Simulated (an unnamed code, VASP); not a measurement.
Mg2ZnS3 in VASP and in the unnamed code

```xyz
12
Lattice="1.8338 3.4535 0.1528 -5.4829 3.4453 0.1573 -0.0062 -1.8611 9.2871" Properties=species:S:1:pos:R:3 pbc="T T T"
Mg   -0.0006    2.5327    1.9020
Mg   -3.6616    2.5272    1.9090
Mg   -0.0052    0.5270    4.9073
Mg   -1.8276    3.9747    5.0611
Zn    0.0048    2.5797    8.3376
Zn   -3.6541    2.5741    8.3373
S    -1.8271    1.2555    9.2991
S    -3.6501    4.7027    9.4517
S     0.0019    2.6751    6.0866
S    -3.6570    2.6713    6.0858
S    -1.8297    1.1862    3.0293
S    -3.6567    4.6349    3.1877
```

Change from the starting cell: cell x2, atoms moved at random (sigma 0.1 Å) and cell strained at random (1.5 %), then relaxed without symmetry.

Alike in both runs: functional PBE; k mesh 4 × 2 × 4; occupations gaussian, width 0.1 eV; no spin polarisation.

The unnamed code relaxed the structure, and its values are those at the end. VASP's run is a single point on that final structure, the one shown.

|  | VASP | unnamed code |
| --- | --- | --- |
| version | VASP 6.6.1 | unnamed code |
| potentials or method | VASP PAW PBE potentials, release 64 (Mg, Zn, S) | scalar-relativistic, plane waves, PAW |
| plane-wave cutoff (eV) | 600 | 420 |
| valence electrons in the cell | 68 | 100 |

VASP gave:

```
gap on the k mesh at the Fermi level (eV) : 1.99
least direct gap on the mesh (eV)         : 1.99
pressure (GPa)                            : -0.1
rms of the force components (eV/Å)        : 0.016
```

**Question.** Estimate the unnamed code's values.

**Answer.** gap on the k mesh at the Fermi level (eV): 2.00; least direct gap on the mesh (eV): 2.00; pressure (GPa): 0.0; rms of the force components (eV/Å): 0.013.

The functional is the same, so the differences come from potentials, cutoffs and numerics. VASP's potentials hold 68 valence electrons a cell and the unnamed code's 100, so a difference there can come from the potentials and not from the codes.

The k mesh is coarse, so the values compare programs but aren't converged.

How long it took:

|  | VASP | unnamed code |
| --- | --- | --- |
| wall time | not given | 172 s |
| run on | 1 core | 1 thread |
| processor | virtual AMD Turin | Intel Xeon Platinum 8375C (Ice Lake) |
| launch command | `mpirun -np 1 vasp_std > vasp.out` | `dft run input.yaml --threads 1 --pin off --max-ram 2560MiB --backend cpu --events-out ev --progress --plain --runs-dir out` |

Each time is that of a single run on a shared host, so it is rough. The unnamed code's time covers its whole relaxation, of 10 steps. The unnamed code was a development build.
